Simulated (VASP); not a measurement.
# La (Im-3m) in VASP: further runs

La is run at these levels: RPBE; tasks: single point.

Program: VASP 6.6.1. These are calculated values, not measurements. Logs are shortened: lines on timing, memory, paths and dates and some standing lists are left out, and cuts for length are marked.

**1. The cell of the first run**

It takes space group Im-3m (No. 229, cubic). The conventional cell has a = 4.306 Å, b = 4.306 Å, c = 4.306 Å, α = 90.00°, β = 90.00°, γ = 90.00°. La (site symmetry m-3m) has 14 La at 3.73 to 4.31 Å within 4.9 Å.

This isn't the form of La at room conditions, which is double hcp.

**2. Single point, RPBE**

INCAR reads:

```
  PREC = Accurate
  ENCUT = 520
  EDIFF = 1E-6
  ISMEAR = -1
  SIGMA = 0.1
  LREAL = False
  LASPH = True
  NELM = 100
  ALGO = Normal
  ISIF = 2
  LWAVE = False
  LCHARG = True
  GGA = RP
  LELF = True
  LVHAR = True
  NBANDS = 12
```

KPOINTS reads:

```
Automatic mesh
0
Gamma
  11 11 11
```

POSCAR reads:

```
La
1.0
   -2.1530490936      2.1530490936      2.1530490936
    2.1530490936     -2.1530490936      2.1530490936
    2.1530490936      2.1530490936     -2.1530490936
La
1
Direct
    0.0000000000      0.0000000000      0.0000000000
```

Potentials or basis: VASP PAW PBE potentials, release 64 (La).

Command:

```bash
cat potpaw_PBE.64/La/POTCAR > POTCAR
mpirun -np 1 vasp_std > vasp.out
```

OUTCAR:

```text
PREC = Accurate
   ENCUT = 520
   EDIFF = 1E-6
   ISMEAR = -1
   LREAL = False
   LASPH = True
   NELM = 100
   ISIF = 2
   GGA = RP

 ion  position               nearest neighbor table
   1  0.000  0.000  0.000-

  LATTYP: Found a body centered cubic cell.
 ALAT       =     4.3060981872

  Lattice vectors:

 A1 = (  -2.1530490936,   2.1530490936,   2.1530490936)
 A2 = (   2.1530490936,  -2.1530490936,   2.1530490936)
 A3 = (   2.1530490936,   2.1530490936,  -2.1530490936)

Analysis of symmetry for initial positions (statically):
=====================================================================
 Subroutine PRICEL returns:
 Original cell was already a primitive cell.

 Routine SETGRP: Setting up the symmetry group for a
 body centered cubic supercell.

 Subroutine GETGRP returns: Found 48 space group operations
 (whereof 48 operations were pure point group operations)
 out of a pool of 48 trial point group operations.

The static configuration has the point symmetry O_h .

Analysis of symmetry for dynamics (positions and initial velocities):
=====================================================================
 Subroutine PRICEL returns:
 Original cell was already a primitive cell.

 Routine SETGRP: Setting up the symmetry group for a
 body centered cubic supercell.

 Subroutine GETGRP returns: Found 48 space group operations
 (whereof 48 operations were pure point group operations)
 out of a pool of 48 trial point group operations.

The dynamic configuration has the point symmetry O_h .

 Subroutine INISYM returns: Found 48 space group operations
 (whereof 48 operations are pure point group operations),
 and found     1 'primitive' translations

----------------------------------------------------------------------------------------

                                     Primitive cell

  volume of cell :      39.9229

  direct lattice vectors                    reciprocal lattice vectors
    -2.153049094  2.153049094  2.153049094     0.000000000  0.232228797  0.232228797
     2.153049094 -2.153049094  2.153049094     0.232228797  0.000000000  0.232228797
     2.153049094  2.153049094 -2.153049094     0.232228797  0.232228797  0.000000000

  length of vectors
     3.729190421  3.729190421  3.729190421     0.328421114  0.328421114  0.328421114

  position of ions in fractional coordinates (direct lattice)
     0.000000000  0.000000000  0.000000000

  ion indices of the primitive-cell ions
   primitive index   ion index
                 1           1

----------------------------------------------------------------------------------------

 KPOINTS: Automatic mesh

Automatic generation of k-mesh.
 Grid dimensions read from file:
 generate k-points for:   11   11   11

 Generating k-lattice:

  Cartesian coordinates                     Fractional coordinates (reciprocal lattice)
     0.000000000  0.021111709  0.021111709     0.090909091  0.000000000  0.000000000
     0.021111709  0.000000000  0.021111709     0.000000000  0.090909091  0.000000000
     0.021111709  0.021111709  0.000000000     0.000000000  0.000000000  0.090909091

  Length of vectors
     0.029856465  0.029856465  0.029856465

  Shift w.r.t. Gamma in fractional coordinates (k-lattice)
     0.000000000  0.000000000  0.000000000

 Subroutine IBZKPT returns following result:
 ===========================================

 Found     56 irreducible k-points:

 Following reciprocal coordinates:
            Coordinates               Weight
  0.000000  0.000000  0.000000      1.000000
  0.090909  0.000000  0.000000     12.000000
  0.181818  0.000000  0.000000     12.000000
  0.272727  0.000000  0.000000     12.000000
  0.363636  0.000000  0.000000     12.000000
  0.454545  0.000000  0.000000     12.000000
[... 16 lines left out ...]
  0.272727  0.181818  0.090909     48.000000
  0.363636  0.181818  0.090909     24.000000
 [... further k-points ...]
   k-points           NKPTS =     56   k-points in BZ     NKDIM =     56   number of bands    NBANDS=     12
   number of dos      NEDOS =    301   number of ions     NIONS =      1
   total plane-waves  NPLWV =  21952
   dimension x,y,z NGX =    28 NGY =   28 NGZ =   28
   dimension x,y,z NGXF=    56 NGYF=   56 NGZF=   56
   ions per type =               1
   NGX,Y,Z   is equivalent  to a cutoff of  12.48, 12.48, 12.48 a.u.
   NGXF,Y,Z  is equivalent  to a cutoff of  24.96, 24.96, 24.96 a.u.
 SYSTEM =  unknown system
   PREC   = accura    normal or accurate (medium, high low for compatibility)
   ISTART =      0    job   : 0-new  1-cont  2-samecut
   ICHARG =      2    charge: 1-file 2-atom 10-const
   ISPIN  =      1    spin polarized calculation?
   LNONCOLLINEAR =      F non collinear calculations
   LSORBIT =      F    spin-orbit coupling
   LASPH  =      T    aspherical Exc in radial PAW
   ENCUT  =  520.0 eV  38.22 Ry    6.18 a.u.   6.93  6.93  6.93*2*pi/ulx,y,z
   NELM   =    100;   NELMIN=  2; NELMDL= -5     # of ELM steps
   EDIFF  = 0.1E-05   stopping-criterion for ELM
   LREAL  =      F    real-space projection
   EDIFFG = 0.1E-04   stopping-criterion for IOM
   NSW    =      0    number of steps for IOM
   IBRION =     -1    ionic relax: 0-MD 1-quasi-New 2-CG
   NFREE  =      0    steps in history (QN), initial steepest desc. (CG)
   ISIF   =      2    stress and relaxation
   ISYM   =      2    0-nonsym 1-usesym 2-fastsym
   POTIM  = 0.5000    time-step for ionic-motion
   TEBEG  =    0.0;   TEEND  =   0.0 temperature during run
   PSTRESS=    0.0 pullay stress
   NELECT =      11.0000    total number of electrons
   NUPDOWN=      -1.0000    fix difference up-down
   EMIN   =  10.00;   EMAX   =-10.00  energy-range for DOS
   EFERMI =   0.00;   METHOD = LEGACY
   ISMEAR =    -1;   SIGMA  =   0.10  broadening in eV -4-tet -1-fermi 0-gaus
   EFERMI_NEDOS =   21; number of points for ismear=-14 and -15
   IALGO  =     38    algorithm
   IMIX   =      4    mixing-type and parameters
     AMIX     =   0.40;   BMIX     =  1.00
     AMIX_MAG =   1.60;   BMIX_MAG =  1.00
  volume/ion in A,a.u.               =      39.92       269.41
  Fermi-wavevector in a.u.,A,eV,Ry     =   1.065283  2.013094 15.440280  1.134829
  Thomas-Fermi vector in A             =   2.200830
   LORBIT       =      0    0 simple, 1 ext, 2 COOP (PROOUT), +10 PAW based schemes
   GGA     = RP    functional components
   LHFCALC =     F    Hartree Fock is set to
   AEXX    =    0.0000 exact exchange contribution
   IVDW    =     0    specifies the selected vdW correction
   LEPSILON=     F    determine dielectric tensor
   LRPA    =     F    only Hartree local field effects (RPA)
 non-spin polarized calculation
  energy-cutoff  :      520.00
  volume of cell :       39.92
 maximum number of plane-waves:      1100
   NGX = 13   NGY = 13   NGZ = 13

 number of electron      10.9999999 magnetization

 Free energy of the ion-electron system (eV)
  ---------------------------------------------------
  ext. energy  EPLUGINS =         0.00000000
  ---------------------------------------------------
  free energy    TOTEN  =        -4.47239256 eV

  energy without entropy =       -4.38117901  energy(sigma->0) =       -4.42678578

 E-fermi :   7.3040     XC(G=0):  -9.1857

 val. band max:        7.3024706051   @ k =   0.1818   0.1818   0.1818
 cond. band min:       7.3086584649   @ k =  -0.2727   0.2727   0.1818
 fundamental gap:      0.0061878598
 Fermi energy:         7.3040343697

 k-point     1 :       0.0000    0.0000    0.0000
  band No.  band energies     occupation
      1     -25.7298      2.00000
      2      -8.8555      2.00000
      3      -8.8555      2.00000
      4      -8.8555      2.00000
      5       4.0803      2.00000
      6       8.6941      0.00000
      7       8.6941      0.00000
      8       8.6941      0.00000
      9       8.7266      0.00000
     10       8.7266      0.00000
     11       8.7266      0.00000
     12       9.3249      0.00000

 k-point     2 :       0.0909    0.0000    0.0000
  band No.  band energies     occupation
      1     -25.7178      2.00000
      2      -8.9530      2.00000
      3      -8.8844      2.00000
      4      -8.8565      2.00000
      5       4.3142      2.00000
      6       8.3703      0.00005
      7       8.3783      0.00004
      8       8.6870      0.00000
      9       8.7918      0.00000
     10       8.9437      0.00000
     11       8.9439      0.00000
     12       9.3035      0.00000

 k-point     3 :       0.1818    0.0000    0.0000
  band No.  band energies     occupation
      1     -25.6852      2.00000
      2      -9.2045      2.00000
      3      -8.9606      2.00000
      4      -8.8593      2.00000
      5       4.9143      2.00000
      6       7.9873      0.00215
      7       7.9923      0.00205
      8       8.6739      0.00000
      9       8.8845      0.00000
     10       9.0368      0.00000
     11       9.0840      0.00000
     12       9.2662      0.00000
[... 286 lines left out ...]
 k-point    23 :       0.2727    0.1818    0.0909
  band No.  band energies     occupation
      1     -25.5751      2.00000
      2      -9.7663      2.00000
      3      -9.2908      2.00000
      4      -9.0380      2.00000
      5       6.6130      1.99801
      6       7.2421      1.30006
      7       7.9994      0.00191
      8       8.9339      0.00000
      9       9.0055      0.00000
     10       9.1019      0.00000
     11       9.1540      0.00000
     12       9.2478      0.00000

 k-point    24 :       0.3636    0.1818    0.0909
  band No.  band energies     occupation
      1     -25.5663      2.00000
      2      -9.7715      2.00000
      3      -9.3627      2.00000
      4      -9.0463      2.00000
      5       6.5675      1.99873
      6       7.2295      1.35645
      7       8.4000      0.00003
      8       8.9246      0.00000
      9       8.9719      0.00000
     10       9.1099      0.00000
     11       9.2103      0.00000
     12       9.2253      0.00000

 [... further k-points ...]

------------------------ aborting loop because EDIFF is reached ----------------------------------------

  FORCE on cell =-STRESS in cart. coord.  units (eV):
  Direction    XX          YY          ZZ          XY          YZ          ZX
  --------------------------------------------------------------------------------------
  -------------------------------------------------------------------------------------
  Total        0.0117756      0.0117756      0.0117756     -0.0000000      0.0000000      0.0000000
  in kB        0.4725772      0.4725772      0.4725772     -0.0000000      0.0000000      0.0000000
  external PRESSURE =       0.4725772 kB  Pullay stress =       0.0000000 kB

 VOLUME and BASIS-vectors are now :
 -----------------------------------------------------------------------------
  energy-cutoff  :      520.00
  volume of cell :       39.92
      direct lattice vectors                 reciprocal lattice vectors
    -2.153049094  2.153049094  2.153049094     0.000000000  0.232228797  0.232228797
     2.153049094 -2.153049094  2.153049094     0.232228797  0.000000000  0.232228797
     2.153049094  2.153049094 -2.153049094     0.232228797  0.232228797  0.000000000

 POSITION                                       TOTAL-FORCE (eV/Angst)
 -----------------------------------------------------------------------------------
      0.00000      0.00000      0.00000         0.000000     -0.000000     -0.000000
 -----------------------------------------------------------------------------------
    total drift:                                0.000000      0.000000      0.000000

  FREE ENERGIE OF THE ION-ELECTRON SYSTEM (eV)
  ---------------------------------------------------
  free  energy   TOTEN  =        -4.4723925588 eV

  energy  without entropy=       -4.3811790069  energy(sigma->0) =       -4.42678578
```

Run time: 57 s. Hardware: 1 thread of Intel Xeon Platinum 8259CL at 2.50GHz (Skylake/Cascade Lake), shared host; peak memory 0.18 GiB.

Results:

```yaml
Free_energy: -4.4724 eV
Pressure: 0.0 GPa
Band_gap_on_the_k_mesh: zero (an odd number of electrons rules out a gap without spin polarisation)
```

Caveat: the PAW data sets were made with another functional, which shifts forces and pressure a little; spin-orbit coupling is left out, which moves the levels of the heavy elements.

**3. Single point, RPBE (35.13 Å³/atom)**

This run uses another cell than the first one, of 35.13 Å³/atom.

INCAR reads:

```
PREC = Accurate ; ENCUT = 520
EDIFF = 1E-7 ; ISMEAR = -1
SIGMA = 0.1 ; LREAL = False
LASPH = True ; NELM = 80
ALGO = Normal ; ISIF = 2
LWAVE = False ; LCHARG = False
GGA = RP ; NBANDS = 12
```

KPOINTS reads:

```
Automatic mesh
0
Gamma
  12 12 12
```

POSCAR reads:

```
La
1.0
   -2.0632324361      2.0632324361      2.0632324361
    2.0632324361     -2.0632324361      2.0632324361
    2.0632324361      2.0632324361     -2.0632324361
La
1
Direct
    0.0000000000      0.0000000000      0.0000000000
```

Potentials or basis: VASP PAW PBE potentials, release 64 (La).

Command:

```bash
cat potpaw_PBE.64/La/POTCAR > POTCAR
mpirun -np 1 vasp_std > vasp.out
```

Run time: 91 s. Hardware: 1 thread of Intel Xeon Platinum 8259CL at 2.50GHz (Skylake/Cascade Lake), shared host; peak memory 0.19 GiB.

Results (log left out):

| Quantity | Value |
| --- | --- |
| Free energy | -4.4216 eV |
| Pressure | 3.7 GPa |
| Band gap on the k mesh | zero (an odd number of electrons rules out a gap without spin polarisation) |

Levels at points of the mesh, in eV from the Fermi level:
```
           k point  band 2  band 3  band 4  band 5  band 6  band 7  band 8  band 9  band 10  band 11
(0.00, 0.00, 0.00)  -15.71  -15.71  -15.71   -3.11    1.56    1.56    1.56    1.59     1.59     1.59
(0.50, 0.00, 0.00)  -17.31  -16.20  -15.74   -1.88   -0.23    1.60    1.72    1.99     2.29     2.30
(0.50, 0.50, 0.50)  -16.78  -16.78  -16.78   -2.05   -2.05    1.77    1.95    1.95     1.95     2.49
```

Caveat: the cell stands under pressure; the PAW data sets were made with another functional, which shifts forces and pressure a little; spin-orbit coupling is left out, which moves the levels of the heavy elements.
